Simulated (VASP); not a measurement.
# NbAs (I4_1md) in VASP: single point with PBE

Aim: the single point of NbAs with PBE.

Program: VASP 6.6.1. These are calculated values, not measurements. Logs are shortened: lines on timing, memory, paths and dates and some standing lists are left out, and cuts for length are marked.

## (1) The cell of the first run

It takes space group I4_1md (No. 109, tetragonal). The conventional cell has a = 3.452 Å, b = 3.452 Å, c = 11.680 Å, α = 90.00°, β = 90.00°, γ = 90.00°. Nb (site symmetry 2mm) has 6 As at 2.60 to 2.63 Å and 8 Nb at 3.39 to 3.45 Å within 3.5 Å. Within 3.5 Å of As (site symmetry 2mm) lie 6 Nb at 2.60 to 2.63 Å and 8 As at 3.39 to 3.45 Å.

## (2) Single point, PBE

INCAR

```
ALGO = Normal
EDIFF = 1E-6
ENCUT = 500
GGA = PE
GGA_COMPAT = False
ISIF = 2
ISMEAR = 0
ISYM = 0
LASPH = True
LCHARG = False
LREAL = False
LWAVE = False
NBANDS = 26
NELM = 120
PREC = Accurate
SIGMA = 0.01
```

KPOINTS

```
k-points
0
Gamma
  3 3 4
```

POSCAR

```
NbAs
1.0
   -1.7258500000      1.7258500000      5.8400000000
    1.7258500000     -1.7258500000      5.8400000000
    1.7258500000      1.7258500000     -5.8400000000
Nb As
2 2
Direct
    0.5000000000      0.0000000000      0.5000000000
    0.7500000000      0.7500000000      0.0000000000
    0.9160000000      0.4160000000      0.5000000000
    0.1660000000      0.1660000000      0.0000000000
```

Potentials or basis: VASP PAW PBE potentials, release 64 (Nb_sv, As).

Run with:

```
> cat potpaw_PBE.64/Nb_sv/POTCAR potpaw_PBE.64/As/POTCAR > POTCAR
> mpirun -np 1 vasp_std > vasp.out
```

OUTCAR:

```text
EDIFF = 1E-6
   ENCUT = 500
   GGA = PE
   ISIF = 2
   ISMEAR = 0
   ISYM = 0
   LASPH = True
   LREAL = False
   NELM = 120
   PREC = Accurate

 ion  position               nearest neighbor table
   1  0.500  0.000  0.500-   4 2.60   4 2.60   3 2.63   3 2.63   3 2.63   3 2.63
   2  0.750  0.750  0.000-   3 2.60   3 2.60   4 2.63   4 2.63   4 2.63   4 2.63
   3  0.916  0.416  0.500-   2 2.60   2 2.60   1 2.63   1 2.63   1 2.63   1 2.63
   4  0.166  0.166  0.000-   1 2.60   1 2.60   2 2.63   2 2.63   2 2.63   2 2.63

IMPORTANT INFORMATION: All symmetrisations will be switched off!
NOSYMM: (Re-)initialisation of all symmetry stuff for point group C_1.

----------------------------------------------------------------------------------------

                                     Primitive cell

  volume of cell :      69.5791

  direct lattice vectors                    reciprocal lattice vectors
    -1.725850000  1.725850000  5.840000000     0.000000000  0.289712316  0.085616438
     1.725850000 -1.725850000  5.840000000     0.289712316  0.000000000  0.085616438
     1.725850000  1.725850000 -5.840000000     0.289712316  0.289712316  0.000000000

  length of vectors
     6.329511549  6.329511549  6.329511549     0.302098329  0.302098329  0.409715086

  position of ions in fractional coordinates (direct lattice)
     0.500000000  0.000000000  0.500000000
     0.750000000  0.750000000  0.000000000
     0.916000000  0.416000000  0.500000000
     0.166000000  0.166000000  0.000000000

  ion indices of the primitive-cell ions
   primitive index   ion index
                 1           1
                 2           2
                 3           3
                 4           4

----------------------------------------------------------------------------------------

 KPOINTS: k-points

Automatic generation of k-mesh.
 Grid dimensions read from file:
 generate k-points for:    3    3    4

 Generating k-lattice:

  Cartesian coordinates                     Fractional coordinates (reciprocal lattice)
     0.000000000  0.096570772  0.028538813     0.333333333 -0.000000000  0.000000000
     0.096570772  0.000000000  0.028538813    -0.000000000  0.333333333  0.000000000
     0.072428079  0.072428079  0.000000000     0.000000000  0.000000000  0.250000000

  Length of vectors
     0.100699443  0.100699443  0.102428772

  Shift w.r.t. Gamma in fractional coordinates (k-lattice)
     0.000000000  0.000000000  0.000000000

 -----------------------------------------------------------------------------
|                                                                             |
|           W    W    AA    RRRRR   N    N  II  N    N   GGGG   !!!           |
|           W    W   A  A   R    R  NN   N  II  NN   N  G    G  !!!           |
|           W    W  A    A  R    R  N N  N  II  N N  N  G       !!!           |
|           W WW W  AAAAAA  RRRRR   N  N N  II  N  N N  G  GGG   !            |
|           WW  WW  A    A  R   R   N   NN  II  N   NN  G    G                |
|           W    W  A    A  R    R  N    N  II  N    N   GGGG   !!!           |
|                                                                             |
|     Your reciprocal lattice and k-lattice belong to different lattice       |
|     classes:                                                                |
|                                                                             |
|        The reciprocal lattice is body-centered tetragonal,                  |
|        whereas your k-lattice is base-centered monoclinic.                  |
|                                                                             |
|     Results are often still useful ...                                      |
|                                                                             |
 -----------------------------------------------------------------------------

 WARNING: IBZKPT: internal override: KBLOWUP is changed to .FALSE.
      ... skipping the blow-up phase ...

 Subroutine IBZKPT returns following result:
 ===========================================

 Found     19 irreducible k-points:

 Following reciprocal coordinates:
            Coordinates               Weight
  0.000000  0.000000  0.000000      1.000000
  0.333333 -0.000000  0.000000      2.000000
 -0.000000  0.333333  0.000000      2.000000
  0.333333  0.333333  0.000000      2.000000
 -0.333333  0.333333  0.000000      2.000000
  0.000000  0.000000  0.250000      2.000000
[... 11 lines left out ...]
  0.333333  0.333333  0.500000      2.000000
 -0.333333  0.333333  0.500000      2.000000
   k-points           NKPTS =     19   k-points in BZ     NKDIM =     19   number of bands    NBANDS=     26
   number of dos      NEDOS =    301   number of ions     NIONS =      4
   total plane-waves  NPLWV = 110592
   dimension x,y,z NGX =    48 NGY =   48 NGZ =   48
   dimension x,y,z NGXF=    96 NGYF=   96 NGZF=   96
   ions per type =               2   2
   NGX,Y,Z   is equivalent  to a cutoff of  12.61, 12.61, 12.61 a.u.
   NGXF,Y,Z  is equivalent  to a cutoff of  25.21, 25.21, 25.21 a.u.
 SYSTEM =  unknown system
   PREC   = accura    normal or accurate (medium, high low for compatibility)
   ISTART =      0    job   : 0-new  1-cont  2-samecut
   ICHARG =      2    charge: 1-file 2-atom 10-const
   ISPIN  =      1    spin polarized calculation?
   LNONCOLLINEAR =      F non collinear calculations
   LSORBIT =      F    spin-orbit coupling
   LASPH  =      T    aspherical Exc in radial PAW
   ENCUT  =  500.0 eV  36.75 Ry    6.06 a.u.  11.54 11.54 11.54*2*pi/ulx,y,z
   NELM   =    120;   NELMIN=  2; NELMDL= -5     # of ELM steps
   EDIFF  = 0.1E-05   stopping-criterion for ELM
   LREAL  =      F    real-space projection
   EDIFFG = 0.1E-04   stopping-criterion for IOM
   NSW    =      0    number of steps for IOM
   IBRION =     -1    ionic relax: 0-MD 1-quasi-New 2-CG
   NFREE  =      0    steps in history (QN), initial steepest desc. (CG)
   ISIF   =      2    stress and relaxation
   ISYM   =      0    0-nonsym 1-usesym 2-fastsym
   POTIM  = 0.5000    time-step for ionic-motion
   TEBEG  =    0.0;   TEEND  =   0.0 temperature during run
   PSTRESS=    0.0 pullay stress
   NELECT =      36.0000    total number of electrons
   NUPDOWN=      -1.0000    fix difference up-down
   EMIN   =  10.00;   EMAX   =-10.00  energy-range for DOS
   EFERMI =   0.00;   METHOD = LEGACY
   ISMEAR =     0;   SIGMA  =   0.01  broadening in eV -4-tet -1-fermi 0-gaus
   EFERMI_NEDOS =   21; number of points for ismear=-14 and -15
   IALGO  =     38    algorithm
   IMIX   =      4    mixing-type and parameters
     AMIX     =   0.40;   BMIX     =  1.00
     AMIX_MAG =   1.60;   BMIX_MAG =  1.00
  volume/ion in A,a.u.               =      17.39       117.39
  Fermi-wavevector in a.u.,A,eV,Ry     =   1.314264  2.483599 23.501213  1.727290
  Thomas-Fermi vector in A             =   2.444529
   LORBIT       =      0    0 simple, 1 ext, 2 COOP (PROOUT), +10 PAW based schemes
   GGA     = PE    functional components
   LHFCALC =     F    Hartree Fock is set to
   AEXX    =    0.0000 exact exchange contribution
   IVDW    =     0    specifies the selected vdW correction
   LEPSILON=     F    determine dielectric tensor
   LRPA    =     F    only Hartree local field effects (RPA)
 non-spin polarized calculation
 Gauss-broadening in eV      SIGMA  =   0.01
  energy-cutoff  :      500.00
  volume of cell :       69.58
 maximum number of plane-waves:      1785
 NGX is ok and might be reduce to    48

 number of electron      35.9999999 magnetization

 Free energy of the ion-electron system (eV)
  ---------------------------------------------------
  ext. energy  EPLUGINS =         0.00000000
  ---------------------------------------------------
  free energy    TOTEN  =       -32.54144535 eV

  energy without entropy =      -32.54144535  energy(sigma->0) =      -32.54144535

 E-fermi :   9.4948     XC(G=0): -11.8490

 val. band max:        9.3867386887   @ k =  -0.0000   0.3333   0.0000
 cond. band min:       9.7586163932   @ k =   0.3333  -0.0000   0.0000
 fundamental gap:      0.3718777045
 Fermi energy:         9.4948133774

 k-point     1 :       0.0000    0.0000    0.0000
  band No.  band energies     occupation
      1     -45.4886      2.00000
      2     -45.4602      2.00000
      3     -21.7055      2.00000
      4     -21.6049      2.00000
      5     -21.6048      2.00000
      6     -21.4367      2.00000
[... 18 lines left out ...]
     25      13.6079      0.00000
     26      13.6083      0.00000

 k-point     2 :       0.3333   -0.0000    0.0000
  band No.  band energies     occupation
      1     -45.4749      2.00000
      2     -45.4562      2.00000
      3     -21.7739      2.00000
      4     -21.6368      2.00000
      5     -21.5905      2.00000
      6     -21.5641      2.00000
[... 18 lines left out ...]
     25      13.9340      0.00000
     26      15.7108      0.00000

 k-point     3 :      -0.0000    0.3333    0.0000
  band No.  band energies     occupation
      1     -45.4749      2.00000
      2     -45.4562      2.00000
      3     -21.7740      2.00000
      4     -21.6368      2.00000
      5     -21.5905      2.00000
      6     -21.5640      2.00000
[... 18 lines left out ...]
     25      13.9340      0.00000
     26      15.7104      0.00000

 k-point     4 :       0.3333    0.3333    0.0000
  band No.  band energies     occupation
      1     -45.4603      2.00000
      2     -45.4533      2.00000
      3     -21.7514      2.00000
      4     -21.7482      2.00000
      5     -21.5849      2.00000
      6     -21.5616      2.00000
[... 18 lines left out ...]
     25      14.5806      0.00000
     26      14.9923      0.00000

 k-point     5 :      -0.3333    0.3333    0.0000
  band No.  band energies     occupation
      1     -45.4638      2.00000
      2     -45.4497      2.00000
      3     -21.7490      2.00000
      4     -21.7472      2.00000
      5     -21.5942      2.00000
      6     -21.5651      2.00000
[... 18 lines left out ...]
     25      14.3778      0.00000
     26      15.7515      0.00000

 k-point     6 :       0.0000    0.0000    0.2500
  band No.  band energies     occupation
      1     -45.4726      2.00000
      2     -45.4527      2.00000
      3     -21.7100      2.00000
      4     -21.7045      2.00000
      5     -21.6186      2.00000
      6     -21.5277      2.00000
[... 282 lines left out ...]
 k-point    16 :       0.3333   -0.0000    0.5000
  band No.  band energies     occupation
      1     -45.4657      2.00000
      2     -45.4536      2.00000
      3     -21.8167      2.00000
      4     -21.6481      2.00000
      5     -21.6232      2.00000
      6     -21.5582      2.00000
[... 18 lines left out ...]
     25      13.8703      0.00000
     26      15.4895      0.00000

 k-point    17 :      -0.0000    0.3333    0.5000
  band No.  band energies     occupation
      1     -45.4657      2.00000
      2     -45.4536      2.00000
      3     -21.8167      2.00000
      4     -21.6481      2.00000
      5     -21.6233      2.00000
      6     -21.5582      2.00000
[... 18 lines left out ...]
     25      13.8703      0.00000
     26      15.4893      0.00000

 k-point    18 :       0.3333    0.3333    0.5000
  band No.  band energies     occupation
      1     -45.4747      2.00000
      2     -45.4624      2.00000
      3     -21.6685      2.00000
      4     -21.6619      2.00000
      5     -21.5935      2.00000
      6     -21.4959      2.00000
[... 18 lines left out ...]
     25      14.1109      0.00000
     26      14.1785      0.00000

 k-point    19 :      -0.3333    0.3333    0.5000
  band No.  band energies     occupation
      1     -45.4686      2.00000
      2     -45.4685      2.00000
      3     -21.6649      2.00000
      4     -21.6648      2.00000
      5     -21.5389      2.00000
      6     -21.5388      2.00000
[... 18 lines left out ...]
     25      14.2603      0.00000
     26      14.2603      0.00000

------------------------ aborting loop because EDIFF is reached ----------------------------------------

  FORCE on cell =-STRESS in cart. coord.  units (eV):
  Direction    XX          YY          ZZ          XY          YZ          ZX
  --------------------------------------------------------------------------------------
  -------------------------------------------------------------------------------------
  Total        1.1272451      1.1272322      1.9130219     -0.0352790      0.0179938      0.0179973
  in kB       25.9567310     25.9564352     44.0505764     -0.8123578      0.4143369      0.4144173
  external PRESSURE =      31.9879142 kB  Pullay stress =       0.0000000 kB

 VOLUME and BASIS-vectors are now :
 -----------------------------------------------------------------------------
  energy-cutoff  :      500.00
  volume of cell :       69.58
      direct lattice vectors                 reciprocal lattice vectors
    -1.725850000  1.725850000  5.840000000     0.000000000  0.289712316  0.085616438
     1.725850000 -1.725850000  5.840000000     0.289712316  0.000000000  0.085616438
     1.725850000  1.725850000 -5.840000000     0.289712316  0.289712316  0.000000000

 POSITION                                       TOTAL-FORCE (eV/Angst)
 -----------------------------------------------------------------------------------
      0.00000      1.72585      0.00000        -0.002020     -0.027497     -0.310661
      0.00000      0.00000      8.76000        -0.027510     -0.002017     -0.310624
      0.00000      1.72585      4.85888         0.019479      0.010046      0.310537
      0.00000      0.00000      1.93888         0.010052      0.019468      0.310748
 -----------------------------------------------------------------------------------
    total drift:                                0.000003      0.000005     -0.000083

  FREE ENERGIE OF THE ION-ELECTRON SYSTEM (eV)
  ---------------------------------------------------
  free  energy   TOTEN  =       -32.5414453550 eV

  energy  without entropy=      -32.5414453550  energy(sigma->0) =      -32.54144535
```

It took 3.4 min on 1 thread of Intel Xeon (Emerald Rapids), shared host; peak memory 0.3 GiB.

Results:

| Item | Value |
| --- | --- |
| Free energy | -32.5414 eV |
| Pressure | 3.2 GPa |
| Largest force | 0.312 eV/Å |
| Band gap on the k mesh | 0.37 eV |

Forces on the atoms (eV/Å):
```
Nb  -0.002 -0.027 -0.311
Nb  -0.028 -0.002 -0.311
As   0.019  0.010  0.311
As   0.010  0.019  0.311
```

Caveat: the k points lie up to 0.51 Å⁻¹ apart.
